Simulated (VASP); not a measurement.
Write the native input for VASP 6.6.1 that does the following.

| Property | Result |
| --- | --- |
| Task | single point |
| Functional | PBE |
| Potentials or basis | VASP PAW PBE potentials, release 64 (Ga_d, N) |
| Cutoff | 600 eV |
| k mesh | 5 × 5 × 5 |
| Occupations | gaussian, width 0.01 eV |
| Spin | no spin polarisation |
| Dipole correction | no |
| Further INCAR settings | ALGO = Normal; EDIFF = 1e-06; NBANDS = 16 |

The structure of GaN lies in POSCAR:

```
GaN
1.0
    0.0000000000      2.2535000000      2.2535000000
    2.2535000000      0.0000000000      2.2535000000
    2.2535000000      2.2535000000      0.0000000000
Ga N
1 1
Direct
    0.0001641383      0.0004470885      0.0005061545
    0.7491829801      0.7477743724      0.7474802519
```

One way to write it, as run:

INCAR

```
ALGO = Normal
EDIFF = 1E-6
ENCUT = 600
GGA = PE
GGA_COMPAT = F
ISIF = 2
ISMEAR = 0
LASPH = T
LCHARG = F
LREAL = F
LWAVE = F
NBANDS = 16
NELM = 120
PREC = Accurate
SIGMA = 0.01
```

KPOINTS

```
k-points
0
Gamma
  5 5 5
```

Potentials or basis: VASP PAW PBE potentials, release 64 (Ga_d, N).

Command:

```sh
$ cat potpaw_PBE.64/Ga_d/POTCAR potpaw_PBE.64/N/POTCAR > POTCAR
$ mpirun -np 1 vasp_std > vasp.out
```

Results of the run:

```yaml
Pressure: 4.9 GPa
Largest_force: 0.209 eV/Å
Band_gap_on_the_k_mesh: 1.68 eV
```

Caveat: the k points lie up to 0.48 Å⁻¹ apart.

It took 29 s on 1 thread of Intel Xeon 8481C, on a shared host, peak memory 0.17 GiB.
